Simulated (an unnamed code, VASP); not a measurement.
## InGaSe in VASP and in the unnamed code

```
In Ga Se
1.0
     2.76622    1.59708    2.95395
    -2.76622    1.59708    2.95395
     0.00000   -3.19415    2.95395
In Ga Se
1 1 1
Direct
  0.72725 0.72725 0.72725
  0.09357 0.09357 0.09357
  0.39341 0.39341 0.39341
```

Alike in both runs: functional PBE; k mesh 4 × 4 × 4; occupations gaussian, width 0.15 eV; no spin polarisation.

The unnamed code relaxed the structure, and its values are those at the end. VASP's run is a single point on that final structure, the one shown.

|  | VASP | unnamed code |
| --- | --- | --- |
| version | VASP 6.6.1 | unnamed code |
| potentials or method | VASP PAW PBE potentials, release 64 (In_d, Ga_d, Se) | scalar-relativistic, plane waves, PAW |
| plane-wave cutoff (eV) | 500 | 420 |
| valence electrons in the cell | 32 | 42 |

VASP gave:

| Property | Result |
| --- | --- |
| gap on the k mesh at the Fermi level (eV) | none |
| pressure (GPa) | 0.0 |
| rms of the force components (eV/Å) | 0.007 |

Task: Which values does the unnamed code return?

Result: gap on the k mesh at the Fermi level (eV): none; pressure (GPa): 0.0; rms of the force components (eV/Å): 0.004.

A gap of «none» marks a metal or a gap that the smearing closes. With one functional, cell and mesh, what is left measures potentials, basis and numerics. VASP's potentials hold 32 valence electrons a cell and the unnamed code's 42, so a difference there can come from the potentials and not from the codes.

The k mesh is coarse, so the values compare programs but aren't converged.

Time and hardware:

|  | VASP | unnamed code |
| --- | --- | --- |
| wall time | not given | 18 s |
| run on | 1 core | 1 thread |
| processor | Intel Xeon 8481C | Intel Xeon 6975P-C (Granite Rapids) |
| launch command | `mpirun -np 1 vasp_std > vasp.out` | `dft run input.yaml --threads 1 --pin off --max-ram 2560MiB --backend cpu --events-out ev --progress --plain --runs-dir out` |

Each run was timed once on a shared host, so it is rough. The unnamed code's time covers its whole relaxation, of 9 steps. The unnamed code was a development build.
